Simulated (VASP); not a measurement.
# PrHRh3 (R3m) in VASP: notebook, part 2 of 2

VASP 6.6.1. Earlier steps stand in the parts before.

### Step 5. Single point, PBE (volume scaled by 1.03, then relaxed in part)

The input, INCAR:

```
SYSTEM = PrHRh3
PREC     = Accurate       ! precision mode
ENCUT    = 520            ! plane-wave cutoff, eV
EDIFF    = 1E-7           ! SCF threshold, eV
ISMEAR   = 0              ! smearing method
SIGMA    = 0.1            ! smearing width, eV
LREAL    = .FALSE.        ! projectors in reciprocal space
LASPH    = .TRUE.         ! aspherical terms in the spheres
NELM     = 60             ! most SCF steps
ALGO     = Normal         ! electronic algorithm
ISIF     = 2              ! what is computed and relaxed
LWAVE    = .FALSE.        ! write WAVECAR
LCHARG   = .FALSE.        ! write CHGCAR
GGA      = PE             ! functional
NBANDS   = 38             ! bands
```

The input, KPOINTS:

```
regular mesh
0
G
  6 6 6
  0 0 0
```

The input, POSCAR:

```
PrHRh3
1.0
    2.9832258280      1.7223662349      2.4379108477
   -2.9832258280      1.7223662349      2.4379108477
    0.0000000000     -3.4447324697      2.4379108478
Pr H Rh
1 1 3
Direct
    0.9885287910      0.9885287910      0.9885287910
    0.5909436909      0.5909436909      0.5909436909
    0.4862419575      0.0017094230      0.4862419575
    0.4862419575      0.4862419575      0.0017094230
    0.0017094230      0.4862419575      0.4862419575
```

Potentials or basis: VASP PAW PBE potentials, release 64 (Pr, H, Rh_pv).

On the command line:

```sh
$ cat potpaw_PBE.64/Pr/POTCAR potpaw_PBE.64/H/POTCAR potpaw_PBE.64/Rh_pv/POTCAR > POTCAR
$ mpirun -np 1 vasp_std > vasp.out
```

OUTCAR:

```text
SYSTEM = PrHRh3
   PREC = Accurate
   ENCUT = 520
   EDIFF = 1E-7
   ISMEAR = 0
   LREAL = .FALSE.
   LASPH = .TRUE.
   NELM = 60
   ISIF = 2
   GGA = PE

 ion  position               nearest neighbor table
   1  0.989  0.989  0.989-   4 2.97   3 2.97   5 2.97   4 2.98   4 2.98   3 2.98   5 2.98   3 2.98
                             5 2.98   4 3.00   3 3.00   5 3.00
   2  0.591  0.591  0.591-   3 1.84   5 1.84   4 1.84
   3  0.486  0.002  0.486-   2 1.84   5 2.89   4 2.89   1 2.97   1 2.98   1 2.98   5 2.99   5 2.99
                             4 2.99   4 2.99   1 3.00   5 3.08   4 3.08
[... 1193 lines left out ...]
  -------------------------------------------------------------------------------------
  Total       -5.1971443     -5.1971443     -5.7022790      0.0000000      0.0000000      0.0000000
  in kB     -110.7884934   -110.7884934   -121.5565434      0.0000000      0.0000000      0.0000000
  external PRESSURE =    -114.3778434 kB  Pullay stress =       0.0000000 kB

 VOLUME and BASIS-vectors are now :
 -----------------------------------------------------------------------------
  energy-cutoff  :      520.00
  volume of cell :       75.16
      direct lattice vectors                 reciprocal lattice vectors
     2.983225828  1.722366235  2.437910848     0.167603805  0.096766102  0.136729091
    -2.983225828  1.722366235  2.437910848    -0.167603805  0.096766102  0.136729091
     0.000000000 -3.444732470  2.437910848     0.000000000 -0.193532204  0.136729091

 POSITION                                       TOTAL-FORCE (eV/Angst)
 -----------------------------------------------------------------------------------
      0.00000      0.00000      7.22984         0.000000      0.000000      0.215554
      0.00000      0.00000      4.32200         0.000000      0.000000      0.024293
      1.44547     -0.83454      2.37500         0.064886     -0.037462     -0.079949
      0.00000      1.66908      2.37500         0.000000      0.074924     -0.079949
     -1.44547     -0.83454      2.37500        -0.064886     -0.037462     -0.079949
 -----------------------------------------------------------------------------------
    total drift:                                0.000000     -0.000009      0.001428

  FREE ENERGIE OF THE ION-ELECTRON SYSTEM (eV)
  ---------------------------------------------------
  free  energy   TOTEN  =       -32.5457385674 eV

  energy  without entropy=      -32.4811044213  energy(sigma->0) =      -32.51342149
```

Wall time 67 s (1 thread of Intel Xeon 6975P-C (Granite Rapids), shared host); peak memory 0.24 GiB.

Results:

```yaml
Free_energy: -32.5457 eV
Pressure: -11.4 GPa
Largest_force: 0.216 eV/Å
```

Forces in eV/Å, atoms in the order of the input:
```
Pr   0.000  0.000  0.216
H    0.000  0.000  0.024
Rh   0.065 -0.037 -0.080
Rh   0.000  0.075 -0.080
Rh  -0.065 -0.037 -0.080
```

Levels at points of the mesh, in eV from the Fermi level:
```
           k point  band 25  band 26  band 27  band 28  band 29  band 30  band 31  band 32  band 33  band 34
(0.00, 0.00, 0.00)    -0.67    -0.07    -0.03    -0.03    -0.03     0.04     0.04     0.07     0.15     0.39
(0.50, 0.00, 0.00)    -1.39    -1.32    -1.29    -1.05    -0.52     0.20     0.21     0.21     0.32     0.34
(0.50, 0.50, 0.00)    -1.58    -1.52    -1.42    -1.40    -0.87    -0.50     0.12     0.13     0.21     0.24
(0.50, 0.50, 0.50)    -1.40    -1.40     0.01     0.01     0.01     0.02     0.05     0.05     0.15     0.15
```

Caveat: spin-orbit coupling is left out, which moves the levels of the heavy elements; without U or exact exchange the f levels are misplaced, which can close gaps and shift moments and volumes. Spin polarisation is off, so any magnetic state and its effect on volume and gap are missing.

### Step 6. Single point, PBE (volume scaled by 1.06, then relaxed in part)

The input, INCAR:

```
SYSTEM = PrHRh3
PREC = Accurate
ENCUT = 520
EDIFF = 1E-7
ISMEAR = 0
SIGMA = 0.1
LREAL = .False.
LASPH = .True.
NELM = 100
ALGO = Normal
ISIF = 2
LWAVE = .False.
LCHARG = .True.
GGA = PE
LELF = .True.
LVHAR = .True.
NBANDS = 38
```

The input, KPOINTS:

```
Automatic mesh
0
Gamma
  6 6 6
  0 0 0
```

The input, POSCAR:

```
PrHRh3
1.0
    3.0111728054      1.7385014298      2.4625630687
   -3.0111728054      1.7385014298      2.4625630687
    0.0000000000     -3.4770028595      2.4625630687
Pr H Rh
1 1 3
Direct
    0.9840217526      0.9840217526      0.9840217526
    0.6073184285      0.6073184285      0.6073184285
    0.4810362081      0.0002532226      0.4810362081
    0.4810362081      0.4810362081      0.0002532226
    0.0002532226      0.4810362081      0.4810362081
```

Potentials or basis: VASP PAW PBE potentials, release 64 (Pr, H, Rh_pv).

On the command line:

```sh
$ cat potpaw_PBE.64/Pr/POTCAR potpaw_PBE.64/H/POTCAR potpaw_PBE.64/Rh_pv/POTCAR > POTCAR
$ mpirun -np 1 vasp_std > vasp.out
```

It took 64 s on 1 thread of Intel Xeon 6975P-C (Granite Rapids), shared host; peak memory 0.23 GiB.

The run converged. Its results:

```
Free energy   : -32.3749 eV
Pressure      : -14.0 GPa
Largest force : 0.226 eV/Å
```

Forces on the atoms (eV/Å):
```
Pr   0.000  0.000  0.226
H    0.000  0.000  0.063
Rh   0.063 -0.036 -0.097
Rh   0.000  0.072 -0.097
Rh  -0.063 -0.036 -0.097
```

Stress tensor (GPa, compression positive):
```
-13.59   0.00   0.00
  0.00 -13.59   0.00
  0.00   0.00 -14.74
```

Levels at points of the mesh, in eV from the Fermi level:
| k point | band 26 | band 27 | band 28 | band 29 | band 30 | band 31 | band 32 | band 33 |
| --- | --- | --- | --- | --- | --- | --- | --- | --- |
| (0.00, 0.00, 0.00) | -0.08 | -0.06 | -0.03 | -0.03 | 0.05 | 0.05 | 0.08 | 0.15 |
| (0.50, 0.00, 0.00) | -1.27 | -1.23 | -0.98 | -0.49 | 0.20 | 0.20 | 0.21 | 0.30 |
| (0.50, 0.50, 0.00) | -1.44 | -1.36 | -1.32 | -0.82 | -0.45 | 0.12 | 0.13 | 0.21 |
| (0.50, 0.50, 0.50) | -1.29 | 0.00 | 0.01 | 0.01 | 0.03 | 0.05 | 0.05 | 0.15 |

Caveat: spin-orbit coupling is left out, which moves the levels of the heavy elements; without U or exact exchange the f levels are misplaced, which can close gaps and shift moments and volumes.

### Step 7. Single point, PBE (volume scaled by 1.10, then relaxed in part)

The input, INCAR:

```
SYSTEM = PrHRh3
PREC = Accurate
ENCUT = 520
EDIFF = 1E-7
ISMEAR = 0
SIGMA = 0.1
LREAL = .False.
LASPH = .True.
NELM = 80
ALGO = Normal
ISIF = 2
LWAVE = .False.
LCHARG = .False.
GGA = PE
NBANDS = 38
```

KPOINTS is that of step 6.

The input, POSCAR:

```
PrHRh3
1.0
    3.0438524649      1.7573690400      2.5009116186
   -3.0438524649      1.7573690400      2.5009116186
    0.0000000000     -3.5147380800      2.5009116186
Pr H Rh
1 1 3
Direct
    0.9811904853      0.9811904853      0.9811904853
    0.6199895370      0.6199895370      0.6199895370
    0.4771709626     -0.0018561276      0.4771709626
    0.4771709626      0.4771709626     -0.0018561276
   -0.0018561276      0.4771709626      0.4771709626
```

Potentials or basis: VASP PAW PBE potentials, release 64 (Pr, H, Rh_pv).

On the command line:

```sh
$ cat potpaw_PBE.64/Pr/POTCAR potpaw_PBE.64/H/POTCAR potpaw_PBE.64/Rh_pv/POTCAR > POTCAR
$ mpirun -np 1 vasp_std > vasp.out
```

OUTCAR:

```text
SYSTEM = PrHRh3
   PREC = Accurate
   ENCUT = 520
   EDIFF = 1E-7
   ISMEAR = 0
   LREAL = .False.
   LASPH = .True.
   NELM = 80
   ISIF = 2
   GGA = PE

 ion  position               nearest neighbor table
   1  0.981  0.981  0.981-   3 3.03   5 3.03   4 3.03   4 3.04   4 3.04   3 3.04   5 3.04   3 3.04
                             5 3.04   5 3.08   3 3.08   4 3.08
   2  0.620  0.620  0.620-   3 1.85   5 1.85   4 1.85
   3  0.477  0.998  0.477-   2 1.85   5 2.92   4 2.92   1 3.03   1 3.04   1 3.04   4 3.06   4 3.06
                             5 3.06   5 3.06   1 3.08   5 3.17   4 3.17
   4  0.477  0.477  0.998-   2 1.85   3 2.92   5 2.92   1 3.03   1 3.04   1 3.04   5 3.06   3 3.06
                             3 3.06   5 3.06   1 3.08   5 3.17   3 3.17
   5  0.998  0.477  0.477-   2 1.85   3 2.92   4 2.92   1 3.03   1 3.04   1 3.04   4 3.06   4 3.06
                             3 3.06   3 3.06   1 3.08   3 3.17   4 3.17

  LATTYP: Found a trigonal (rhomboedric) cell.
 ALAT       =     4.3136924664
 COS(alpha) =     0.0041846130

  Lattice vectors:

 A1 = (   3.0438524649,   1.7573690400,   2.5009116186)
 A2 = (  -3.0438524649,   1.7573690400,   2.5009116186)
 A3 = (   0.0000000000,  -3.5147380800,   2.5009116186)

Analysis of symmetry for initial positions (statically):
=====================================================================
 Subroutine PRICEL returns:
 Original cell was already a primitive cell.

 Routine SETGRP: Setting up the symmetry group for a
 trigonal (rhombohedral) supercell.

 Subroutine GETGRP returns: Found  6 space group operations
 (whereof  6 operations were pure point group operations)
 out of a pool of 12 trial point group operations.

The static configuration has the point symmetry C_3v.

Analysis of symmetry for dynamics (positions and initial velocities):
=====================================================================
 Subroutine PRICEL returns:
 Original cell was already a primitive cell.

[... 127 lines left out ...]
   EFERMI =   0.00;   METHOD = LEGACY
   ISMEAR =     0;   SIGMA  =   0.10  broadening in eV -4-tet -1-fermi 0-gaus
   EFERMI_NEDOS =   21; number of points for ismear=-14 and -15
   IALGO  =     38    algorithm
   IMIX   =      4    mixing-type and parameters
     AMIX     =   0.40;   BMIX     =  1.00
     AMIX_MAG =   1.60;   BMIX_MAG =  1.00
  volume/ion in A,a.u.               =      16.05       108.33
  Fermi-wavevector in a.u.,A,eV,Ry     =   1.477452  2.791980 29.699682  2.182865
  Thomas-Fermi vector in A             =   2.591855
   LORBIT       =      0    0 simple, 1 ext, 2 COOP (PROOUT), +10 PAW based schemes
   GGA     = PE    functional components
   LHFCALC =     F    Hartree Fock is set to
   AEXX    =    0.0000 exact exchange contribution
   IVDW    =     0    specifies the selected vdW correction
   LEPSILON=     F    determine dielectric tensor
   LRPA    =     F    only Hartree local field effects (RPA)
 non-spin polarized calculation
 Gauss-broadening in eV      SIGMA  =   0.10
  energy-cutoff  :      520.00
  volume of cell :       80.27
 maximum number of plane-waves:      2179
   NGX = 17   NGY = 17   NGZ = 17

 number of electron      58.9999994 magnetization

 Free energy of the ion-electron system (eV)
  ---------------------------------------------------
  ext. energy  EPLUGINS =         0.00000000
  ---------------------------------------------------
  free energy    TOTEN  =       -32.10187431 eV

  energy without entropy =      -32.03361591  energy(sigma->0) =      -32.06774511

 E-fermi :   7.9376     XC(G=0): -12.1193

 val. band max:        7.9360215053   @ k =  -0.1667   0.1667   0.1667
 cond. band min:       7.9376507056   @ k =   0.5000   0.1667  -0.0000
 fundamental gap:      0.0016292003
 Fermi energy:         7.9375660097

 k-point     1 :       0.0000    0.0000    0.0000
  band No.  band energies     occupation
      1     -38.0055      2.00000
      2     -37.9248      2.00000
      3     -37.9248      2.00000
      4     -37.8505      2.00000
      5     -37.8505      2.00000
      6     -37.8187      2.00000
[... 973 lines left out ...]
     37       8.3307      0.00000
     38      10.0849      0.00000

 [... further k-points ...]
[... 5 lines left out ...]
  --------------------------------------------------------------------------------------
  -------------------------------------------------------------------------------------
  Total       -8.2856652     -8.2856652     -8.7613702      0.0000000      0.0000000      0.0000000
  in kB     -165.3871644   -165.3871644   -174.8825390      0.0000000      0.0000000      0.0000000
  external PRESSURE =    -168.5522893 kB  Pullay stress =       0.0000000 kB

 VOLUME and BASIS-vectors are now :
 -----------------------------------------------------------------------------
  energy-cutoff  :      520.00
  volume of cell :       80.27
      direct lattice vectors                 reciprocal lattice vectors
     3.043852465  1.757369040  2.500911619     0.164265517  0.094838741  0.133284731
    -3.043852465  1.757369040  2.500911619    -0.164265517  0.094838741  0.133284731
     0.000000000 -3.514738080  2.500911619     0.000000000 -0.189677481  0.133284731

 POSITION                                       TOTAL-FORCE (eV/Angst)
 -----------------------------------------------------------------------------------
      0.00000      0.00000      7.36161        -0.000000      0.000000      0.221138
      0.00000      0.00000      4.65162        -0.000000     -0.000000      0.087385
     -1.58576      0.91554      4.88299         0.052851     -0.030514     -0.102841
      0.00000     -1.83108      4.88299        -0.000000      0.061027     -0.102841
      1.58576      0.91554      4.88299        -0.052851     -0.030514     -0.102841
 -----------------------------------------------------------------------------------
    total drift:                               -0.000000      0.000006      0.000375

  FREE ENERGIE OF THE ION-ELECTRON SYSTEM (eV)
  ---------------------------------------------------
  free  energy   TOTEN  =       -32.1018743129 eV

  energy  without entropy=      -32.0336159088  energy(sigma->0) =      -32.06774511
```

OSZICAR:

```text
N       E                     dE             d eps       ncg     rms          rms(c)
DAV:   1     0.591140543979E+03    0.59114E+03   -0.32680E+04  3802   0.309E+03
DAV:   2     0.152598925222E+02   -0.57588E+03   -0.54531E+03  3662   0.616E+02
DAV:   3    -0.355717160937E+02   -0.50832E+02   -0.46711E+02  4086   0.158E+02
DAV:   4    -0.382003924284E+02   -0.26287E+01   -0.25812E+01  4676   0.302E+01
[... 15 lines left out ...]
DAV:  20    -0.321018849364E+02    0.15214E-04   -0.14447E-04  3776   0.116E-01    0.868E-02
DAV:  21    -0.321018747582E+02    0.10178E-04   -0.14011E-05  3824   0.343E-02    0.340E-02
DAV:  22    -0.321018744410E+02    0.31722E-06   -0.71454E-07  1928   0.855E-03    0.108E-02
DAV:  23    -0.321018743269E+02    0.11410E-06   -0.12460E-06  2192   0.102E-02    0.840E-03
DAV:  24    -0.321018743129E+02    0.13960E-07   -0.73867E-08  1534   0.494E-03
   1 F= -.32101874E+02 E0= -.32067745E+02  d E =-.682584E-01
```

stdout:

```text
POSCAR found type information on POSCAR PrH Rh
 POSCAR found :  3 types and       5 ions
 scaLAPACK will be used
 LDA part: xc-table for (Slater+PW92), standard interpolation
 POSCAR, INCAR and KPOINTS ok, starting setup
 FFT: planning ... GRIDC
 FFT: planning ... GRID_SOFT
 FFT: planning ... GRID
 WAVECAR not read
 entering main loop
```

Run time: 58 s. Hardware: 1 thread of Intel Xeon 6975P-C (Granite Rapids), shared host; peak memory 0.24 GiB.

Results:

- Free energy: -32.1019 eV
- Pressure: -16.9 GPa
- Largest force: 0.221 eV/Å

Forces in eV/Å, atoms in the order of the input:
```
Pr   0.000  0.000  0.221
H    0.000  0.000  0.087
Rh   0.053 -0.031 -0.103
Rh   0.000  0.061 -0.103
Rh  -0.053 -0.031 -0.103
```

Levels at points of the mesh, in eV from the Fermi level:
```
           k point  band 26  band 27  band 28  band 29  band 30  band 31  band 32  band 33
(0.00, 0.00, 0.00)    -0.09    -0.08    -0.02    -0.02     0.05     0.05     0.09     0.14
(0.50, 0.00, 0.00)    -1.20    -1.16    -0.91    -0.45     0.19     0.19     0.21     0.28
(0.50, 0.50, 0.00)    -1.35    -1.28    -1.23    -0.77    -0.39     0.11     0.13     0.20
(0.50, 0.50, 0.50)    -1.12     0.00     0.00     0.00     0.04     0.05     0.05     0.14
```

Caveat: spin-orbit coupling is left out, which moves the levels of the heavy elements; without U or exact exchange the f levels are misplaced, which can close gaps and shift moments and volumes.

### Step 8. Overview

```tsv
cell	k mesh	smearing	gap on the mesh (eV)	pressure (GPa)	largest force (eV/Å)
a = 4.173 Å, angles 89.9°, 5 atoms	4 × 4 × 4	gaussian 0.2 eV	none	-8.4	0.13
a = 4.137 Å, 5 atoms	6 × 6 × 6	gaussian 0.1 eV	none	-5.1	0.13
a = 4.179 Å, angles 89.9°, 5 atoms	6 × 6 × 6	gaussian 0.1 eV	none	-8.7	0.18
a = 4.220 Å, 5 atoms	6 × 6 × 6	gaussian 0.1 eV	none	-11.4	0.22
a = 4.261 Å, angles 89.9°, 5 atoms	6 × 6 × 6	gaussian 0.1 eV	none	-14.0	0.23
a = 4.314 Å, angles 89.8°, 5 atoms	6 × 6 × 6	gaussian 0.1 eV	none	-16.9	0.22
```

Alike in all rows: task single point; level PBE; potentials or basis VASP PAW PBE potentials, release 64 (Pr, H, Rh_pv); no spin polarisation; cutoff (eV) 520.

Caveats: some runs use coarse meshes; spin-orbit coupling is left out, which moves the levels of the heavy elements; without U or exact exchange the f levels are misplaced, which can close gaps and shift moments and volumes.

Total energies depend on the potentials used, so only differences within one code and one set of settings carry meaning.
